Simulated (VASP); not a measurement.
# Si12NO22 (a cell with a defect) in VASP: a series of runs, part 2 of 3

VASP 6.6.1. Earlier steps stand in the parts before.

## Step 3: Single point, LDA

File INCAR:

```
ALGO = Normal
EDIFF = 1E-7
ENCUT = 520
GGA = CA
ISIF = 2
ISMEAR = -1
LASPH = True
LCHARG = True
LELF = True
LREAL = Auto
LUSENCCL = False
LVHAR = True
LWAVE = False
NBANDS = 116
NELECT = 184.0
NELM = 100
PREC = Accurate
SIGMA = 0.05
```

File KPOINTS:

```
k-points
0
Gamma
  2 2 2
```

File POSCAR:

```
Si12NO22
1.0
   -2.4814000000      4.2979110000      5.4360000000
    4.9628000000      0.0000000000      5.4360000000
    4.9628000000      8.5958220000      0.0000000000
Si O N
12 22 1
Direct
    0.0992592398      0.5670065037      0.9601908672
    0.4008221323      0.9574416273      0.0230940453
   -0.0137726307     -0.0232357429      0.2418483928
    0.0998901211      0.5940172094      0.4960708404
    0.4256600201      0.9262370115      0.5369408067
    0.0157372328     -0.0103414411      0.7684247693
    0.5892859863      0.0824232257      0.2036168306
    0.7740477439      0.3896044970      0.2343675390
    0.5082847810      0.4910583043      0.5166882516
    0.6180719448      0.0757049746      0.6969652544
    0.9134581536      0.4251085021      0.7928839557
    0.5051835693      0.5187881695      0.0238955953
    0.3083479421      0.4803485344      1.0115155134
    0.1687839205      0.0169276578      0.1018010629
    0.9162880675      0.5099756560      0.0998363912
    0.6036437135      0.3326791301      0.1642814804
    0.8887188292      0.1715133374      0.3058714940
    0.5154201811      1.0654360369      0.0762874554
    0.1990416437     -0.0035560168      0.6236570803
    0.9065462720      0.5502963626      0.6233032053
    0.6166464628      0.3078022661      0.6316006505
    0.9567051832      0.1900975902      0.8207921123
    0.5840095720      0.9875034052      0.5818017141
    0.8113913437      0.9520740038      0.1906554814
    0.6643811871      0.5153167940      0.3509969779
    0.4400271204      0.0365911843      0.3619279079
    0.0474999958      0.7844921478      0.3685288984
    0.4814489408      0.6905647611      0.5628652939
    0.8302811740      0.9592991337      0.7327744324
    0.6890989714      0.5020836691      0.8844759350
    0.4418015596      0.0352004246      0.8474859451
    0.0760284703      0.8028412050      0.9023304554
    0.4704267519      0.7156692347      0.0738142056
    0.0805110478      0.4786048910      0.8377128365
    0.3076895855      0.4491927202      0.5055124323
```

Potentials or basis: VASP PAW LDA potentials, release 64 (Si, O, N).

Started as:

```bash
$ cat potpaw_LDA.64/Si/POTCAR potpaw_LDA.64/O/POTCAR potpaw_LDA.64/N/POTCAR > POTCAR
$ mpirun -np 1 vasp_std > vasp.out
```

Wall time 1.7 min (1 × NVIDIA H100 80GB with 1 thread of AMD EPYC 7R13 (Zen 3), shared host); peak memory 1.6 GiB.

The run converged. Its results:

```
Free energy   : -302.4961 eV
Largest force : 0.058 eV/Å
```

Forces on the atoms (eV/Å):
```
Si  -0.010  0.051  0.006
Si   0.025 -0.002  0.017
Si  -0.036  0.040 -0.014
Si  -0.012 -0.044  0.035
Si   0.010 -0.023 -0.002
Si   0.002  0.028  0.006
Si   0.011 -0.051  0.007
Si   0.018 -0.032  0.023
Si   0.037  0.011  0.025
Si  -0.018  0.011 -0.017
Si   0.016  0.015 -0.017
Si  -0.015  0.004 -0.032
O   -0.002  0.001 -0.018
O    0.002 -0.005  0.008
O   -0.016 -0.013  0.003
O   -0.005  0.017  0.002
O    0.001  0.036 -0.010
O   -0.005 -0.022 -0.005
O    0.002  0.001  0.001
O    0.026 -0.040 -0.027
O    0.011  0.012  0.028
O   -0.003 -0.002 -0.009
O   -0.008 -0.006  0.011
O   -0.035 -0.005 -0.011
O    0.052  0.011  0.001
O    0.026  0.012 -0.020
O   -0.003 -0.003 -0.003
O   -0.009  0.005 -0.013
O   -0.008 -0.001 -0.017
O   -0.010  0.007  0.008
O   -0.011 -0.026 -0.002
O    0.014  0.001  0.029
O    0.024  0.020  0.014
O   -0.018 -0.013  0.006
N   -0.052  0.007 -0.013
```

Levels at points of the mesh, in eV from the Fermi level:
```
           k point  band 89  band 90  band 91  band 92  band 93  band 94  band 95  band 96
(0.00, 0.00, 0.00)    -2.82    -2.62    -1.82    -1.21     2.31     3.68     3.84     4.83
(0.50, 0.00, 0.00)    -2.68    -2.59    -1.79    -1.21     3.17     3.52     3.73     4.69
(0.00, 0.50, 0.00)    -2.81    -2.61    -1.81    -1.20     3.12     3.57     3.80     4.43
(0.50, 0.50, 0.00)    -2.66    -2.62    -1.80    -1.23     3.34     3.73     4.01     4.66
(0.00, 0.00, 0.50)    -2.80    -2.62    -1.83    -1.24     2.82     3.18     3.73     4.66
(0.50, 0.00, 0.50)    -2.77    -2.59    -1.79    -1.18     3.25     3.58     3.77     4.40
(0.00, 0.50, 0.50)    -2.84    -2.62    -1.81    -1.23     3.24     3.52     3.73     4.54
(0.50, 0.50, 0.50)    -2.68    -2.62    -1.80    -1.20     3.29     3.73     4.06     4.59
```

Caveat: the k points lie up to 0.47 Å⁻¹ apart; the cell carries a net charge on a neutralising background, which shifts energy and pressure; the cell is charged against a uniform background, so pressure and absolute levels hang on convention.

## Step 4: Single point, LDA

File INCAR:

```
SYSTEM = Si12NO22
ALGO = Normal ; EDIFF = 1E-7
ENCUT = 520 ; ISIF = 2
ISMEAR = -1 ; LASPH = .TRUE.
LCHARG = .FALSE. ; LREAL = Auto
LUSENCCL = .FALSE. ; LWAVE = .FALSE.
NBANDS = 116 ; NELECT = 184.0
NELM = 100 ; PREC = Accurate
SIGMA = 0.05
```

File KPOINTS:

```
k-points
0
G
  2 2 2
  0 0 0
```

File POSCAR:

```
Si12NO22
1.0
   -2.4814000000      4.2979110000      5.4360000000
    4.9628000000      0.0000000000      5.4360000000
    4.9628000000      8.5958220000      0.0000000000
Si O N
12 22 1
Direct
    0.0864605411      0.5646001653      0.9474737017
    0.3943823339      0.9301161944      0.0339068013
   -0.0150076753     -0.0014226043      0.2650114966
    0.0094175293      0.5810471506      0.4182032035
    0.4029907753      0.9504976353      0.5326917558
   -0.0072232075     -0.0131498609      0.7614799030
    0.5889797570      0.0668706845      0.1973665141
    0.9663411510      0.4002202912      0.2738491720
    0.6549042751      0.5221402429      0.5687017149
    0.5850856060      0.0892355860      0.7072420925
    0.8875164227      0.4201222822      0.7904058977
    0.4813264749      0.4945033632      0.0134291577
    0.3090265538      0.4635768310      0.9625391702
    0.1780805974      0.0208934644      0.1292574976
    0.9361947173      0.4981126779      0.1082425190
    0.5602320844      0.3032552224      0.1338677513
    0.9123749387      0.1868456279      0.3347150179
    0.5607280406      0.9702454693      0.0847719725
    0.1715631879      0.0026134125      0.6131665695
    0.8753654099      0.5152061501      0.6063703245
    0.5884592160      0.3234236022      0.6565753296
    0.9382987638      0.1865908610      0.8155838292
    0.5318731763      1.0518014006      0.5763742461
    0.8137448212      0.9739820000      0.2116796022
    0.7808101347      0.5523484378      0.3918137827
    0.4365723495      0.0077766203      0.3572827470
    0.0241989820      0.7994358598      0.4000195594
    0.4849781268      0.7108268769      0.5922590270
    0.8035374292      0.9655069048      0.7249522668
    0.6639689731      0.5146283411      0.8629761583
    0.4178879296      0.0410427180      0.8593582872
    0.0543974559      0.8018286295      0.8931098825
    0.4213890864      0.6961523043      0.0622985458
    0.0469732898      0.4915728838      0.8235910400
    0.1520724830      0.4335009165      0.3157855063
```

Potentials or basis: VASP PAW LDA potentials, release 64 (Si, O, N).

Started as:

```bash
$ cat potpaw_LDA.64/Si/POTCAR potpaw_LDA.64/O/POTCAR potpaw_LDA.64/N/POTCAR > POTCAR
$ mpirun -np 1 vasp_std > vasp.out
```

OUTCAR:

```text
SYSTEM = Si12NO22
   EDIFF = 1E-7
   ENCUT = 520
   ISIF = 2
   ISMEAR = -1
   LASPH = .TRUE.
   LREAL = Auto
   NELECT = 184.0
   NELM = 100
   PREC = Accurate

 ion  position               nearest neighbor table
   1  0.086  0.565  0.947-  13 1.60  32 1.61  15 1.62  34 1.63   8 2.97   6 3.03  12 3.04  11 3.06

   2  0.394  0.930  0.034-  33 1.61  18 1.61  14 1.62  31 1.62  10 3.04   7 3.05   3 3.12  12 3.13

   3  0.985  0.999  0.265-  24 1.60  14 1.60  17 1.62  27 1.64   4 2.91   8 2.95   7 3.06   2 3.12
[... 15 lines left out ...]
  13  0.309  0.464  0.963-   1 1.60  12 1.62
  14  0.178  0.021  0.129-   3 1.60   2 1.62
  15  0.936  0.498  0.108-   8 1.62   1 1.62
  16  0.560  0.303  0.134-  12 1.60   7 1.61
  17  0.912  0.187  0.335-   8 1.61   3 1.62
  18  0.561  0.970  0.085-   7 1.61   2 1.61
  19  0.172  0.003  0.613-   5 1.60   6 1.61
  20  0.875  0.515  0.606-  11 1.74   9 1.77   4 1.77
  21  0.588  0.323  0.657-   9 1.56  10 1.63
  22  0.938  0.187  0.816-  11 1.59   6 1.62
  23  0.532  0.052  0.576-  10 1.60   5 1.61
  24  0.814  0.974  0.212-   3 1.60   7 1.61
  25  0.781  0.552  0.392-   9 1.66   8 1.82   4 1.87
  26  0.437  0.008  0.357-   5 1.60   7 1.62
  27  0.024  0.799  0.400-   4 1.59   3 1.64
  28  0.485  0.711  0.592-   9 1.57   5 1.64
  29  0.804  0.966  0.725-  10 1.61   6 1.62
  30  0.664  0.515  0.863-  11 1.59  12 1.64
  31  0.418  0.041  0.859-  10 1.61   2 1.62
  32  0.054  0.802  0.893-   6 1.60   1 1.61
  33  0.421  0.696  0.062-  12 1.60   2 1.61
  34  0.047  0.492  0.824-  11 1.59   1 1.63
  35  0.152  0.434  0.316-   4 1.62   8 1.66

  LATTYP: Found a base centered monoclinic cell.
 ALAT       =    11.9511409047
 B/A-ratio  =     0.7192469639
 C/A-ratio  =     0.8305148686
 COS(beta)  =    -0.4152574343

  Lattice vectors:

 A1 = (   2.4814000000,  -4.2979110000,  -5.4360000000)
 A2 = (  -4.9628000000,   0.0000000000,  -5.4360000000)
 A3 = (   4.9628000000,   8.5958220000,   0.0000000000)

Analysis of symmetry for initial positions (statically):
=====================================================================
 Subroutine PRICEL returns:
 Original cell was already a primitive cell.

 Routine SETGRP: Setting up the symmetry group for a
 base centered monoclinic supercell.

 Subroutine GETGRP returns: Found  1 space group operations
 (whereof  1 operations were pure point group operations)
 out of a pool of  4 trial point group operations.

The static configuration has the point symmetry C_1 .

Analysis of symmetry for dynamics (positions and initial velocities):
=====================================================================
 Subroutine PRICEL returns:
 Original cell was already a primitive cell.

 Routine SETGRP: Setting up the symmetry group for a
 base centered monoclinic supercell.

 Subroutine GETGRP returns: Found  1 space group operations
 (whereof  1 operations were pure point group operations)
 out of a pool of  4 trial point group operations.

The dynamic configuration has the point symmetry C_1 .

 Subroutine INISYM returns: Found  1 space group operations
 (whereof  1 operations are pure point group operations),
 and found     1 'primitive' translations

----------------------------------------------------------------------------------------
[... 119 lines left out ...]
  0.500000  0.500000  0.000000      1.000000
  0.000000  0.000000  0.500000      1.000000
  0.500000  0.000000  0.500000      1.000000
  0.000000  0.500000  0.500000      1.000000
  0.500000  0.500000  0.500000      1.000000
   k-points           NKPTS =      8   k-points in BZ     NKDIM =      8   number of bands    NBANDS=    116
   number of dos      NEDOS =    301   number of ions     NIONS =     35
   total plane-waves  NPLWV = 250880
   dimension x,y,z NGX =    56 NGY =   56 NGZ =   80
   dimension x,y,z NGXF=   112 NGYF=  112 NGZF=  160
   ions per type =              12  22   1
   NGX,Y,Z   is equivalent  to a cutoff of  12.65, 12.65, 13.40 a.u.
   NGXF,Y,Z  is equivalent  to a cutoff of  25.30, 25.30, 26.80 a.u.
 SYSTEM =  Si12NO22
   PREC   = accura    normal or accurate (medium, high low for compatibility)
   ISTART =      0    job   : 0-new  1-cont  2-samecut
   ICHARG =      2    charge: 1-file 2-atom 10-const
   ISPIN  =      1    spin polarized calculation?
   LNONCOLLINEAR =      F non collinear calculations
   LSORBIT =      F    spin-orbit coupling
   LASPH  =      T    aspherical Exc in radial PAW
   ENCUT  =  520.0 eV  38.22 Ry    6.18 a.u.  13.69 13.69 18.46*2*pi/ulx,y,z
   NELM   =    100;   NELMIN=  2; NELMDL= -5     # of ELM steps
   EDIFF  = 0.1E-06   stopping-criterion for ELM
   LREAL  =      T    real-space projection
   EDIFFG = 0.1E-05   stopping-criterion for IOM
   NSW    =      0    number of steps for IOM
   IBRION =     -1    ionic relax: 0-MD 1-quasi-New 2-CG
   NFREE  =      0    steps in history (QN), initial steepest desc. (CG)
   ISIF   =      2    stress and relaxation
   ISYM   =      2    0-nonsym 1-usesym 2-fastsym
   POTIM  = 0.5000    time-step for ionic-motion
   TEBEG  =    0.0;   TEEND  =   0.0 temperature during run
   PSTRESS=    0.0 pullay stress
   NELECT =     184.0000    total number of electrons
   NUPDOWN=      -1.0000    fix difference up-down
   EMIN   =  10.00;   EMAX   =-10.00  energy-range for DOS
   EFERMI =   0.00;   METHOD = LEGACY
   ISMEAR =    -1;   SIGMA  =   0.05  broadening in eV -4-tet -1-fermi 0-gaus
   EFERMI_NEDOS =   21; number of points for ismear=-14 and -15
   IALGO  =     38    algorithm
   IMIX   =      4    mixing-type and parameters
     AMIX     =   0.40;   BMIX     =  1.00
     AMIX_MAG =   1.60;   BMIX_MAG =  1.00
  volume/ion in A,a.u.               =      13.25        89.42
  Fermi-wavevector in a.u.,A,eV,Ry     =   1.202928  2.273204 19.688110  1.447035
  Thomas-Fermi vector in A             =   2.338695
   LORBIT       =      0    0 simple, 1 ext, 2 COOP (PROOUT), +10 PAW based schemes
   GGA     = CA    functional components
   LHFCALC =     F    Hartree Fock is set to
   AEXX    =    0.0000 exact exchange contribution
   IVDW    =     0    specifies the selected vdW correction
   LEPSILON=     F    determine dielectric tensor
   LRPA    =     F    only Hartree local field effects (RPA)
 non-spin polarized calculation
  energy-cutoff  :      520.00
  volume of cell :      463.79
 maximum number of plane-waves:     12511
 NGX is ok and might be reduce to    56

 number of electron     183.9999995 magnetization

 Free energy of the ion-electron system (eV)
  ---------------------------------------------------
  ext. energy  EPLUGINS =         0.00000000
  ---------------------------------------------------
  free energy    TOTEN  =      -302.26815333 eV

  energy without entropy =     -302.26815333  energy(sigma->0) =     -302.26815333

 E-fermi :   2.8492     XC(G=0):  -9.4383

 val. band max:        1.6481603887   @ k =   0.5000   0.0000   0.5000
 cond. band min:       5.5864772567   @ k =   0.0000   0.0000   0.0000
 fundamental gap:      3.9383168680
 Fermi energy:         2.8492393026

 k-point     1 :       0.0000    0.0000    0.0000
  band No.  band energies     occupation
      1     -19.7600      2.00000
      2     -18.4105      2.00000
      3     -18.3361      2.00000
      4     -18.1729      2.00000
      5     -17.9545      2.00000
      6     -17.6981      2.00000
[... 845 lines left out ...]
    103       9.2876      0.00000
    104       9.3229      0.00000
 [bands above 104 left out]

------------------------ aborting loop because EDIFF is reached ----------------------------------------

  FORCE on cell =-STRESS in cart. coord.  units (eV):
  Direction    XX          YY          ZZ          XY          YZ          ZX
  --------------------------------------------------------------------------------------
  -------------------------------------------------------------------------------------
  Total       -9.1948246    -12.7729296     -8.2030969     -2.7395721      0.7037529      1.0428945
  in kB      -31.7636500    -44.1242634    -28.3377126     -9.4638901      2.4311241      3.6026935
  external PRESSURE =     -34.7418753 kB  Pullay stress =       0.0000000 kB

 VOLUME and BASIS-vectors are now :
 -----------------------------------------------------------------------------
  energy-cutoff  :      520.00
  volume of cell :      463.79
      direct lattice vectors                 reciprocal lattice vectors
    -2.481400000  4.297911000  5.436000000    -0.100749577  0.058167794  0.091979397
     4.962800000  0.000000000  5.436000000     0.100749577 -0.058167794  0.091979397
     4.962800000  8.595822000  0.000000000     0.050374788  0.087251690 -0.045989698

 POSITION                                       TOTAL-FORCE (eV/Angst)
 -----------------------------------------------------------------------------------
      7.28958      8.51592      3.53917        -0.016324     -0.023368     -0.005274
      3.80563      1.98648      7.19997         0.008369     -0.011858     -0.009886
      3.82678      6.51140     10.78269         0.011120      0.010380      0.009098
      4.93571      3.63528      3.20977         0.007539      0.052301      0.015121
      6.36079      6.31094      7.35756         0.000495     -0.020114     -0.031536
      6.21314     10.81241     10.76125         0.010105      0.009347      0.015693
[... 27 lines left out ...]
      6.41034      7.28133      2.92754        -0.004492      0.012926      0.024094
      3.34121      3.36803      3.18318        -0.083734      0.024040      0.031918
 -----------------------------------------------------------------------------------
    total drift:                                0.001364      0.002929     -0.009725

  FREE ENERGIE OF THE ION-ELECTRON SYSTEM (eV)
  ---------------------------------------------------
  free  energy   TOTEN  =      -302.2681533322 eV

  energy  without entropy=     -302.2681533321  energy(sigma->0) =     -302.26815333
```

Wall time 82 s (1 × NVIDIA H100 80GB with 1 thread of AMD EPYC 7R13 (Zen 3), shared host); peak memory 1.6 GiB.

What came out:

```yaml
Free_energy: -302.2682 eV
Largest_force: 0.093 eV/Å
```

Forces in eV/Å, atoms in the order of the input:
```
Si  -0.016 -0.023 -0.005
Si   0.008 -0.012 -0.010
Si   0.011  0.010  0.009
Si   0.008  0.052  0.015
Si   0.000 -0.020 -0.032
Si   0.010  0.009  0.016
Si  -0.006  0.002 -0.005
Si   0.028  0.020 -0.002
Si   0.040  0.026 -0.028
Si   0.005 -0.036  0.017
Si  -0.024 -0.046  0.034
Si   0.011  0.009  0.007
O   -0.025  0.009 -0.007
O    0.005 -0.009  0.009
O    0.005 -0.019 -0.022
O   -0.005  0.018  0.009
O    0.011  0.008 -0.024
O   -0.011 -0.003  0.011
O    0.012  0.002  0.005
O   -0.010  0.010  0.002
O   -0.028  0.016 -0.020
O   -0.012 -0.009 -0.010
O   -0.010  0.003  0.003
O   -0.012 -0.003 -0.014
O   -0.024 -0.035 -0.017
O   -0.012 -0.011  0.003
O    0.038  0.027  0.029
O    0.051 -0.026  0.020
O   -0.011 -0.002 -0.015
O    0.018 -0.008 -0.012
O    0.014 -0.002 -0.025
O    0.012  0.010  0.002
O    0.007 -0.006  0.001
O   -0.004  0.013  0.024
N   -0.084  0.024  0.032
```

Levels at points of the mesh, in eV from the Fermi level:
```tsv
k point	band 90	band 91	band 92	band 93	band 94	band 95
(0.00, 0.00, 0.00)	-2.36	-1.45	-1.23	2.74	4.41	5.16
(0.50, 0.00, 0.00)	-2.30	-1.49	-1.21	3.38	4.30	4.94
(0.00, 0.50, 0.00)	-2.21	-1.46	-1.20	3.34	4.65	4.76
(0.50, 0.50, 0.00)	-2.23	-1.47	-1.22	3.56	4.53	5.24
(0.00, 0.00, 0.50)	-2.37	-1.46	-1.24	3.14	4.08	4.63
(0.50, 0.00, 0.50)	-2.30	-1.48	-1.20	3.50	4.33	4.86
(0.00, 0.50, 0.50)	-2.25	-1.47	-1.23	3.45	4.73	4.80
(0.50, 0.50, 0.50)	-2.22	-1.47	-1.21	3.61	4.45	5.09
```

Caveat: the k points lie up to 0.47 Å⁻¹ apart; the cell carries a net charge on a neutralising background, which shifts energy and pressure; the cell is charged against a uniform background, so pressure and absolute levels hang on convention.

(Part 2 of 3 ends here.)
